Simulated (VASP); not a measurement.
Crystal: Ga4As3N.

```
Ga As N
1.0
    10.73906    0.00000    0.00000
     0.00000   10.73906    0.00000
     0.00000    0.00000   10.73906
Ga As N
32 24 8
Direct
  0.00174 0.99610 0.99893
  0.00328 0.99887 0.49564
  0.99602 0.50254 0.99903
  0.99878 0.49890 0.50080
  0.49882 0.00204 0.99974
  0.49696 0.00270 0.50374
  0.50181 0.50030 0.00083
  0.49707 0.50056 0.49555
  0.24779 0.25161 0.99849
  0.24943 0.24860 0.49926
  0.25079 0.75264 0.00171
  0.24855 0.75370 0.49844
  0.74972 0.25216 0.00087
  0.75193 0.25143 0.50124
  0.74948 0.75033 0.99826
  0.75237 0.74823 0.49953
  0.24758 0.00155 0.25106
  0.25016 0.99930 0.75032
  0.24745 0.49809 0.24799
  0.25156 0.49822 0.75008
  0.74696 0.00279 0.24735
  0.75028 0.99790 0.74978
  0.75012 0.49804 0.24840
  0.74633 0.49957 0.74648
  0.99855 0.25033 0.24650
  0.99890 0.24860 0.75001
  0.99911 0.74974 0.25344
  0.99969 0.74757 0.75065
  0.50163 0.25315 0.24690
  0.49939 0.25127 0.75058
  0.49714 0.74908 0.25024
  0.49860 0.75129 0.75069
  0.12404 0.12713 0.12413
  0.12907 0.12519 0.62405
  0.12077 0.62477 0.62520
  0.62552 0.12513 0.12589
  0.62591 0.12723 0.62332
  0.62557 0.62498 0.12625
  0.62508 0.62430 0.62779
  0.37333 0.37751 0.62433
  0.37402 0.87180 0.12324
  0.37719 0.87290 0.62316
  0.87316 0.37521 0.12398
  0.87356 0.87513 0.62711
  0.37509 0.12199 0.37646
  0.37647 0.62750 0.37470
  0.37713 0.62084 0.87542
  0.87667 0.12626 0.37288
  0.87390 0.62356 0.37473
  0.87754 0.62656 0.87540
  0.12532 0.37303 0.37657
  0.12286 0.87403 0.87245
  0.62290 0.37760 0.37062
  0.62576 0.37598 0.87586
  0.62220 0.87247 0.37855
  0.62397 0.87773 0.87412
  0.12677 0.62577 0.12224
  0.37371 0.37530 0.12684
  0.87441 0.37327 0.62715
  0.87669 0.87731 0.12550
  0.37675 0.12407 0.87440
  0.87561 0.12270 0.87561
  0.12422 0.37513 0.87674
  0.12411 0.87327 0.37551
```

* Program: VASP 6.6.1
* Task: relaxation of volume and atoms at fixed shape
* Functional: PBEsol
* Potentials or basis: VASP PAW PBE potentials, release 64 (Ga_d, As, N)
* Cutoff: 700 eV
* k mesh: 1 × 1 × 1, shifted
* Occupations: fermi-dirac, width 0.05 eV
* Spin: no spin polarisation

At the start: pressure 4.3 GPa; volume 19.35 Å³/atom.

Q: Where does the relaxation end?

A: Over 24 steps the energy falls by 233.9 meV/atom and the volume is 19.38 Å³/atom (+0.1 %); space group P1 (No. 1, to 0.1 Å) before and after.

Step by step:
| step | energy change (eV) | largest force (eV/Å) | pressure (GPa) | volume (Å³) |
| --- | --- | --- | --- | --- |
| 1 | 0.0000 | 4.0194 | 4.31 | 1238.51 |
| 2 | -8.2892 | 1.9121 | -3.80 | 1334.18 |
| 3 | -8.6986 | 1.6425 | -5.29 | 1360.52 |
| 4 | -13.3410 | 1.0952 | -1.00 | 1266.52 |
| 5 | -13.4615 | 1.1500 | 0.07 | 1250.46 |
| 6 | -14.3468 | 0.7546 | 0.29 | 1241.95 |
| 7 | -14.5155 | 0.8477 | 0.55 | 1236.39 |
| 8 | -14.7796 | 0.3005 | -0.43 | 1248.30 |
| 9 | -14.7934 | 0.3289 | -0.68 | 1251.67 |
| 10 | -14.8940 | 0.2116 | 0.28 | 1237.35 |
| 11 | -14.8940 | 0.2164 | 0.30 | 1237.00 |
| 12 | -14.9303 | 0.1233 | 0.01 | 1240.94 |
| 13 | -14.9313 | 0.1223 | -0.04 | 1241.69 |
| 14 | -14.9447 | 0.0795 | -0.05 | 1241.51 |
| 15 | -14.9474 | 0.0972 | -0.05 | 1241.39 |
| 16 | -14.9569 | 0.0735 | 0.06 | 1239.59 |
| 17 | -14.9585 | 0.0855 | 0.14 | 1238.32 |
| 18 | -14.9653 | 0.0596 | -0.05 | 1240.83 |
| 19 | -14.9656 | 0.0637 | -0.09 | 1241.40 |
| 20 | -14.9689 | 0.0346 | 0.04 | 1239.70 |
| 21 | -14.9689 | 0.0395 | 0.05 | 1239.51 |
| 22 | -14.9705 | 0.0305 | 0.00 | 1240.25 |
| 23 | -14.9707 | 0.0351 | -0.02 | 1240.56 |
| 24 | -14.9717 | 0.0169 | 0.00 | 1240.08 |

Final structure:
```yaml
crystal:
  lattice:
    - [10.74360, 0.00000, 0.00000]
    - [0.00000, 10.74360, 0.00000]
    - [0.00000, 0.00000, 10.74360]
  atoms:
    - { symbol: Ga, position: [0.97149, 0.00521, 0.99703] }
    - { symbol: Ga, position: [0.01932, 0.97760, 0.47584] }
    - { symbol: Ga, position: [0.03616, 0.49777, 0.00173] }
    - { symbol: Ga, position: [0.98252, 0.47758, 0.52451] }
    - { symbol: Ga, position: [0.47207, 0.02542, 0.98508] }
    - { symbol: Ga, position: [0.50955, 0.00996, 0.49566] }
    - { symbol: Ga, position: [0.48333, 0.48140, 0.01304] }
    - { symbol: Ga, position: [0.49147, 0.50055, 0.50173] }
    - { symbol: Ga, position: [0.25498, 0.26399, 0.98639] }
    - { symbol: Ga, position: [0.24559, 0.25176, 0.49925] }
    - { symbol: Ga, position: [0.22810, 0.73067, 0.01769] }
    - { symbol: Ga, position: [0.22534, 0.76238, 0.47390] }
    - { symbol: Ga, position: [0.76927, 0.23303, 0.98169] }
    - { symbol: Ga, position: [0.76914, 0.26548, 0.52729] }
    - { symbol: Ga, position: [0.77197, 0.76769, 0.01804] }
    - { symbol: Ga, position: [0.75424, 0.75205, 0.49887] }
    - { symbol: Ga, position: [0.22744, 0.98087, 0.26049] }
    - { symbol: Ga, position: [0.26201, 0.02554, 0.77651] }
    - { symbol: Ga, position: [0.24394, 0.50038, 0.21156] }
    - { symbol: Ga, position: [0.22562, 0.47743, 0.77012] }
    - { symbol: Ga, position: [0.77146, 0.98228, 0.22739] }
    - { symbol: Ga, position: [0.77785, 0.02491, 0.76812] }
    - { symbol: Ga, position: [0.75111, 0.50020, 0.24624] }
    - { symbol: Ga, position: [0.76897, 0.48005, 0.74164] }
    - { symbol: Ga, position: [0.00235, 0.24987, 0.24990] }
    - { symbol: Ga, position: [0.99221, 0.25794, 0.77502] }
    - { symbol: Ga, position: [0.01433, 0.75867, 0.23307] }
    - { symbol: Ga, position: [0.00506, 0.75167, 0.74810] }
    - { symbol: Ga, position: [0.47407, 0.26950, 0.22131] }
    - { symbol: Ga, position: [0.47870, 0.23357, 0.77293] }
    - { symbol: Ga, position: [0.50058, 0.75409, 0.24494] }
    - { symbol: Ga, position: [0.50366, 0.74880, 0.75453] }
    - { symbol: As, position: [0.12350, 0.12325, 0.11613] }
    - { symbol: As, position: [0.11792, 0.12599, 0.63291] }
    - { symbol: As, position: [0.12355, 0.61757, 0.62309] }
    - { symbol: As, position: [0.62487, 0.12546, 0.11643] }
    - { symbol: As, position: [0.62885, 0.13252, 0.64073] }
    - { symbol: As, position: [0.62504, 0.62578, 0.11786] }
    - { symbol: As, position: [0.63254, 0.61800, 0.62612] }
    - { symbol: As, position: [0.36767, 0.36982, 0.63723] }
    - { symbol: As, position: [0.36375, 0.87588, 0.11987] }
    - { symbol: As, position: [0.36920, 0.88292, 0.62413] }
    - { symbol: As, position: [0.88354, 0.37505, 0.11411] }
    - { symbol: As, position: [0.88191, 0.88319, 0.62412] }
    - { symbol: As, position: [0.36749, 0.12534, 0.36393] }
    - { symbol: As, position: [0.36383, 0.62412, 0.36085] }
    - { symbol: As, position: [0.36377, 0.61657, 0.88079] }
    - { symbol: As, position: [0.87745, 0.12024, 0.37675] }
    - { symbol: As, position: [0.88703, 0.62434, 0.37271] }
    - { symbol: As, position: [0.88744, 0.62129, 0.88210] }
    - { symbol: As, position: [0.12375, 0.38449, 0.37176] }
    - { symbol: As, position: [0.12128, 0.88040, 0.88574] }
    - { symbol: As, position: [0.62203, 0.36952, 0.37479] }
    - { symbol: As, position: [0.62495, 0.36596, 0.87604] }
    - { symbol: As, position: [0.63292, 0.87790, 0.36686] }
    - { symbol: As, position: [0.63064, 0.89108, 0.88313] }
    - { symbol: N, position: [0.12854, 0.61613, 0.11854] }
    - { symbol: N, position: [0.36074, 0.37564, 0.10893] }
    - { symbol: N, position: [0.88071, 0.36893, 0.64110] }
    - { symbol: N, position: [0.88577, 0.87815, 0.12030] }
    - { symbol: N, position: [0.36493, 0.13983, 0.88354] }
    - { symbol: N, position: [0.88287, 0.13128, 0.87819] }
    - { symbol: N, position: [0.12660, 0.37049, 0.88515] }
    - { symbol: N, position: [0.11832, 0.86740, 0.35918] }
```

Caveat: the PAW data sets were made with another functional, which shifts forces and pressure a little.

Time and hardware: the PBEsol cell relaxation behind this (64 atoms in its input) needed 1.8 h of wall time on 4 MPI ranks of Intel Xeon 6975P-C (Granite Rapids). The command was `mpirun -np 4 vasp_std > vasp.out`. The host was shared with other jobs.
